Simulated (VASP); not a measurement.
A run of VASP 6.6.1 is set up as follows.

Contents of POSCAR:

```
ZnClF
1.0
    3.3527206859      0.0000000000      0.0000000000
   -1.6763603429      2.9035412858      0.0000000000
    0.0000000000      0.0000000000     28.3494234352
Zn F Cl
1 1 1
Direct
    0.0000000000      0.0000000000      0.3235355726
    0.3333333333      0.6666666667      0.3551859811
    0.6666666667      0.3333333333      0.2736787680
```

File INCAR.step1:

```
ALGO = Normal ; DIPOL = 0.5 0.5 0.317
EDIFF = 1E-4 ; ENCUT = 520
GGA = PE ; IDIPOL = 3
ISMEAR = 0 ; LASPH = True
LCHARG = False ; LDIPOL = True
LREAL = False ; LWAVE = True
NBANDS = 20 ; NELM = 60
PREC = Accurate ; SIGMA = 0.01
```

INCAR.step2

```
ALGO = Normal ; DIPOL = 0.5 0.5 0.317
EDIFF = 1E-6 ; ENCUT = 520
IDIPOL = 3 ; ISIF = 2
ISMEAR = 0 ; ISTART = 1
LASPH = True ; LCHARG = True
LDIPOL = True ; LELF = True
LMIXTAU = True ; LREAL = False
LVACPOTAV = True ; LVHAR = True
LWAVE = False ; METAGGA = R2SCAN
NBANDS = 20 ; NELM = 60
PREC = Accurate ; SIGMA = 0.01
```

Contents of KPOINTS:

```
k-points
0
Gamma
  12 12 1
```

Potentials or basis: VASP PAW PBE potentials, release 64 (Zn, F, Cl).

The run is started by

```bash
$ cat potpaw_PBE.64/Zn/POTCAR potpaw_PBE.64/F/POTCAR potpaw_PBE.64/Cl/POTCAR > POTCAR
$ cp INCAR.step1 INCAR
$ mpirun -np 1 vasp_std > vasp.out
$ cp INCAR.step2 INCAR
$ mpirun -np 1 vasp_std > vasp.out
```

(1) What does it give for the largest force?

(2) What does it give for the band gap on the k mesh?

## Answers

(1) 0.034 eV/Å.

(2) 4.12 eV, direct.

Caveat: the PAW data sets were made with another functional, which shifts forces and pressure a little.

Cost: the r2SCAN single point behind this (3 atoms in its input) took 9 min of wall time on one MPI rank of Intel Xeon 6975P-C. The host was shared, so the time is rough.
